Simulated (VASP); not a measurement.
# CoSi2 (Fm-3m) in VASP: single point with LDA

Aim: the single point of CoSi2 with LDA.

Program: VASP 6.6.1. These are calculated values, not measurements. Logs are shortened: lines on timing, memory, paths and dates and some standing lists are left out, and cuts for length are marked.

## 1. The cell of the first run

Symmetry: Fm-3m, No. 225, cubic system. The conventional cell has a = 5.272 Å, b = 5.272 Å, c = 5.272 Å, α = 90.00°, β = 90.00°, γ = 90.00°. Within 3.0 Å of Co (site symmetry m-3m) lie 8 Si at 2.28 Å. Si (site symmetry -43m) has 4 Co at 2.28 Å and 6 Si at 2.64 Å within 3.0 Å.

## 2. Single point, LDA

The input, INCAR:

```
SYSTEM = CoSi2
PREC = Accurate
ENCUT = 600
EDIFF = 1E-6
ISMEAR = 0
SIGMA = 0.1
LREAL = .False.
LASPH = .True.
NELM = 120
ALGO = Normal
ISIF = 2
LWAVE = .False.
LCHARG = .True.
GGA = CA
LELF = .True.
LVHAR = .True.
NBANDS = 16
GGA_COMPAT = .False.
```

The input, KPOINTS:

```
Automatic mesh
0
Gamma
  6 6 6
  0 0 0
```

The input, POSCAR:

```
CoSi2
1.0
    0.0000000000      2.6358306866      2.6358306866
    2.6358306866      0.0000000000      2.6358306866
    2.6358306866      2.6358306866      0.0000000000
Co Si
1 2
Direct
    0.0000000000      0.0000000000      0.0000000000
    0.2500000000      0.2500000000      0.2500000000
    0.7500000000      0.7500000000      0.7500000000
```

Potentials or basis: VASP PAW LDA potentials, release 64 (Co, Si).

On the command line:

```bash
$ cat potpaw_LDA.64/Co/POTCAR potpaw_LDA.64/Si/POTCAR > POTCAR
$ mpirun -np 1 vasp_std > vasp.out
```

OUTCAR:

```text
SYSTEM = CoSi2
   PREC = Accurate
   ENCUT = 600
   EDIFF = 1E-6
   ISMEAR = 0
   LREAL = .False.
   LASPH = .True.
   NELM = 120
   ISIF = 2
   GGA = CA

 ion  position               nearest neighbor table
   1  0.000  0.000  0.000-   3 2.28   3 2.28   3 2.28   2 2.28   2 2.28   2 2.28   3 2.28   2 2.28

   2  0.250  0.250  0.250-   1 2.28   1 2.28   1 2.28   1 2.28   3 2.64   3 2.64   3 2.64   3 2.64
                             3 2.64   3 2.64
   3  0.750  0.750  0.750-   1 2.28   1 2.28   1 2.28   1 2.28   2 2.64   2 2.64   2 2.64   2 2.64
                             2 2.64   2 2.64

  LATTYP: Found a face centered cubic cell.
 ALAT       =     5.2716613732

  Lattice vectors:

 A1 = (   0.0000000000,   2.6358306866,   2.6358306866)
 A2 = (   2.6358306866,   0.0000000000,   2.6358306866)
 A3 = (   2.6358306866,   2.6358306866,   0.0000000000)

Analysis of symmetry for initial positions (statically):
=====================================================================
 Subroutine PRICEL returns:
 Original cell was already a primitive cell.

 Routine SETGRP: Setting up the symmetry group for a
 face centered cubic supercell.

 Subroutine GETGRP returns: Found 48 space group operations
 (whereof 48 operations were pure point group operations)
 out of a pool of 48 trial point group operations.

The static configuration has the point symmetry O_h .

Analysis of symmetry for dynamics (positions and initial velocities):
=====================================================================
 Subroutine PRICEL returns:
 Original cell was already a primitive cell.

 Routine SETGRP: Setting up the symmetry group for a
 face centered cubic supercell.

 Subroutine GETGRP returns: Found 48 space group operations
 (whereof 48 operations were pure point group operations)
 out of a pool of 48 trial point group operations.

The dynamic configuration has the point symmetry O_h .

 Subroutine INISYM returns: Found 48 space group operations
 (whereof 48 operations are pure point group operations),
 and found     1 'primitive' translations

----------------------------------------------------------------------------------------

                                     Primitive cell

  volume of cell :      36.6254

  direct lattice vectors                    reciprocal lattice vectors
     0.000000000  2.635830687  2.635830687    -0.189693520  0.189693520  0.189693520
     2.635830687  0.000000000  2.635830687     0.189693520 -0.189693520  0.189693520
     2.635830687  2.635830687  0.000000000     0.189693520  0.189693520 -0.189693520

  length of vectors
     3.727627505  3.727627505  3.727627505     0.328558814  0.328558814  0.328558814

  position of ions in fractional coordinates (direct lattice)
     0.000000000  0.000000000  0.000000000
     0.250000000  0.250000000  0.250000000
     0.750000000  0.750000000  0.750000000

  ion indices of the primitive-cell ions
   primitive index   ion index
                 1           1
                 2           2
                 3           3

----------------------------------------------------------------------------------------

 KPOINTS: Automatic mesh

Automatic generation of k-mesh.
 Grid dimensions read from file:
 generate k-points for:    6    6    6

 Generating k-lattice:

  Cartesian coordinates                     Fractional coordinates (reciprocal lattice)
    -0.031615587  0.031615587  0.031615587     0.166666667  0.000000000  0.000000000
     0.031615587 -0.031615587  0.031615587     0.000000000  0.166666667  0.000000000
     0.031615587  0.031615587 -0.031615587     0.000000000  0.000000000  0.166666667

  Length of vectors
     0.054759802  0.054759802  0.054759802

  Shift w.r.t. Gamma in fractional coordinates (k-lattice)
     0.000000000  0.000000000  0.000000000

 Subroutine IBZKPT returns following result:
 ===========================================

 Found     16 irreducible k-points:

 Following reciprocal coordinates:
            Coordinates               Weight
  0.000000  0.000000  0.000000      1.000000
  0.166667  0.000000  0.000000      8.000000
  0.333333  0.000000  0.000000      8.000000
  0.500000  0.000000  0.000000      4.000000
  0.166667  0.166667  0.000000      6.000000
  0.333333  0.166667  0.000000     24.000000
[... 8 lines left out ...]
 -0.333333  0.333333  0.166667     24.000000
 -0.333333  0.500000  0.166667     12.000000
   k-points           NKPTS =     16   k-points in BZ     NKDIM =     16   number of bands    NBANDS=     16
   number of dos      NEDOS =    301   number of ions     NIONS =      3
   total plane-waves  NPLWV =  27000
   dimension x,y,z NGX =    30 NGY =   30 NGZ =   30
   dimension x,y,z NGXF=    60 NGYF=   60 NGZF=   60
   ions per type =               1   2
   NGX,Y,Z   is equivalent  to a cutoff of  13.38, 13.38, 13.38 a.u.
   NGXF,Y,Z  is equivalent  to a cutoff of  26.76, 26.76, 26.76 a.u.
 SYSTEM =  CoSi2
   PREC   = accura    normal or accurate (medium, high low for compatibility)
   ISTART =      0    job   : 0-new  1-cont  2-samecut
   ICHARG =      2    charge: 1-file 2-atom 10-const
   ISPIN  =      1    spin polarized calculation?
   LNONCOLLINEAR =      F non collinear calculations
   LSORBIT =      F    spin-orbit coupling
   LASPH  =      T    aspherical Exc in radial PAW
   ENCUT  =  600.0 eV  44.10 Ry    6.64 a.u.   7.44  7.44  7.44*2*pi/ulx,y,z
   NELM   =    120;   NELMIN=  2; NELMDL= -5     # of ELM steps
   EDIFF  = 0.1E-05   stopping-criterion for ELM
   LREAL  =      F    real-space projection
   EDIFFG = 0.1E-04   stopping-criterion for IOM
   NSW    =      0    number of steps for IOM
   IBRION =     -1    ionic relax: 0-MD 1-quasi-New 2-CG
   NFREE  =      0    steps in history (QN), initial steepest desc. (CG)
   ISIF   =      2    stress and relaxation
   ISYM   =      2    0-nonsym 1-usesym 2-fastsym
   POTIM  = 0.5000    time-step for ionic-motion
   TEBEG  =    0.0;   TEEND  =   0.0 temperature during run
   PSTRESS=    0.0 pullay stress
   NELECT =      17.0000    total number of electrons
   NUPDOWN=      -1.0000    fix difference up-down
   EMIN   =  10.00;   EMAX   =-10.00  energy-range for DOS
   EFERMI =   0.00;   METHOD = LEGACY
   ISMEAR =     0;   SIGMA  =   0.10  broadening in eV -4-tet -1-fermi 0-gaus
   EFERMI_NEDOS =   21; number of points for ismear=-14 and -15
   IALGO  =     38    algorithm
   IMIX   =      4    mixing-type and parameters
     AMIX     =   0.40;   BMIX     =  1.00
     AMIX_MAG =   1.60;   BMIX_MAG =  1.00
  volume/ion in A,a.u.               =      12.21        82.39
  Fermi-wavevector in a.u.,A,eV,Ry     =   1.267546  2.395314 21.860101  1.606672
  Thomas-Fermi vector in A             =   2.400688
   LORBIT       =      0    0 simple, 1 ext, 2 COOP (PROOUT), +10 PAW based schemes
   GGA     = CA    functional components
   LHFCALC =     F    Hartree Fock is set to
   AEXX    =    0.0000 exact exchange contribution
   IVDW    =     0    specifies the selected vdW correction
   LEPSILON=     F    determine dielectric tensor
   LRPA    =     F    only Hartree local field effects (RPA)
 non-spin polarized calculation
 Gauss-broadening in eV      SIGMA  =   0.10
  energy-cutoff  :      600.00
  volume of cell :       36.63
 maximum number of plane-waves:      1243
 NGX is ok and might be reduce to    30

 number of electron      16.9999996 magnetization

 Free energy of the ion-electron system (eV)
  ---------------------------------------------------
  ext. energy  EPLUGINS =         0.00000000
  ---------------------------------------------------
  free energy    TOTEN  =       -21.92460651 eV

  energy without entropy =      -21.91603728  energy(sigma->0) =      -21.92032190

 E-fermi :  10.8060     XC(G=0): -12.1271

 val. band max:       10.3988603618   @ k =  -0.1667   0.1667   0.0000
 cond. band min:      10.8195186184   @ k =  -0.3333   0.1667   0.0000
 fundamental gap:      0.4206582566
 Fermi energy:        10.8060480051

 k-point     1 :       0.0000    0.0000    0.0000
  band No.  band energies     occupation
      1      -2.7899      2.00000
      2       6.3457      2.00000
      3       6.3457      2.00000
      4       6.3457      2.00000
      5       8.5862      2.00000
      6       8.5862      2.00000
[... 8 lines left out ...]
     15      16.4877      0.00000
     16      16.4877      0.00000

 k-point     2 :       0.1667    0.0000    0.0000
  band No.  band energies     occupation
      1      -2.3554      2.00000
      2       5.4374      2.00000
      3       6.4921      2.00000
      4       6.4921      2.00000
      5       8.4802      2.00000
      6       8.4802      2.00000
[... 8 lines left out ...]
     15      16.3273      0.00000
     16      17.1846      0.00000

 k-point     3 :       0.3333    0.0000    0.0000
  band No.  band energies     occupation
      1      -1.0892      2.00000
      2       3.3315      2.00000
      3       6.7570      2.00000
      4       6.7570      2.00000
      5       8.5160      2.00000
      6       8.5160      2.00000
[... 8 lines left out ...]
     15      18.8234      0.00000
     16      19.6419      0.00000

 k-point     4 :       0.5000    0.0000    0.0000
  band No.  band energies     occupation
      1       0.6312      2.00000
      2       1.2068      2.00000
      3       6.8424      2.00000
      4       6.8424      2.00000
      5       8.3323      2.00000
      6       8.8787      2.00000
[... 8 lines left out ...]
     15      21.2333      0.00000
     16      22.0076      0.00000
[... 172 lines left out ...]
 k-point    14 :       0.5000    0.3333    0.1667
  band No.  band energies     occupation
      1      -0.0010      2.00000
      2       3.4845      2.00000
      3       5.5188      2.00000
      4       6.2868      2.00000
      5       7.3691      2.00000
      6       8.3667      2.00000
[... 8 lines left out ...]
     15      20.5921      0.00000
     16      21.3518      0.00000

 k-point    15 :      -0.3333    0.3333    0.1667
  band No.  band energies     occupation
      1       1.6946      2.00000
      2       1.9640      2.00000
      3       5.1759      2.00000
      4       5.4996      2.00000
      5       7.7444      2.00000
      6       8.3220      2.00000
[... 8 lines left out ...]
     15      19.7511      0.00000
     16      23.2626      0.00000

 k-point    16 :      -0.3333    0.5000    0.1667
  band No.  band energies     occupation
      1       1.9034      2.00000
      2       3.0709      2.00000
      3       3.7478      2.00000
      4       5.3029      2.00000
      5       7.7805      2.00000
      6       8.4131      2.00000
[... 8 lines left out ...]
     15      21.9390      0.00000
     16      22.8176      0.00000

------------------------ aborting loop because EDIFF is reached ----------------------------------------

  FORCE on cell =-STRESS in cart. coord.  units (eV):
  Direction    XX          YY          ZZ          XY          YZ          ZX
  --------------------------------------------------------------------------------------
  -------------------------------------------------------------------------------------
  Total        0.0996636      0.0996636      0.0996636     -0.0000000     -0.0000000      0.0000000
  in kB        4.3597789      4.3597789      4.3597789     -0.0000000     -0.0000000      0.0000000
  external PRESSURE =       4.3597789 kB  Pullay stress =       0.0000000 kB

 VOLUME and BASIS-vectors are now :
 -----------------------------------------------------------------------------
  energy-cutoff  :      600.00
  volume of cell :       36.63
      direct lattice vectors                 reciprocal lattice vectors
     0.000000000  2.635830687  2.635830687    -0.189693520  0.189693520  0.189693520
     2.635830687  0.000000000  2.635830687     0.189693520 -0.189693520  0.189693520
     2.635830687  2.635830687  0.000000000     0.189693520  0.189693520 -0.189693520

 POSITION                                       TOTAL-FORCE (eV/Angst)
 -----------------------------------------------------------------------------------
      0.00000      0.00000      0.00000        -0.000000     -0.000000     -0.000000
      1.31792      1.31792      1.31792         0.000000      0.000000     -0.000000
      3.95375      3.95375      3.95375         0.000000     -0.000000      0.000000
 -----------------------------------------------------------------------------------
    total drift:                                0.000000     -0.000000     -0.000000

  FREE ENERGIE OF THE ION-ELECTRON SYSTEM (eV)
  ---------------------------------------------------
  free  energy   TOTEN  =       -21.9246065121 eV

  energy  without entropy=      -21.9160372804  energy(sigma->0) =      -21.92032190
```

It took 12 s on 1 thread of Intel Xeon (Emerald Rapids), shared host; peak memory 0.15 GiB.

Results:

- Free energy: -21.9246 eV
- Pressure: 0.4 GPa
- Band gap on the k mesh: zero (an odd number of electrons rules out a gap without spin polarisation)

Caveat: an odd number of electrons without spin polarisation forces a metal; a magnetic or distorted state may lie lower.

The gap in the log of VASP goes by the Fermi energy; the results here count the filled bands.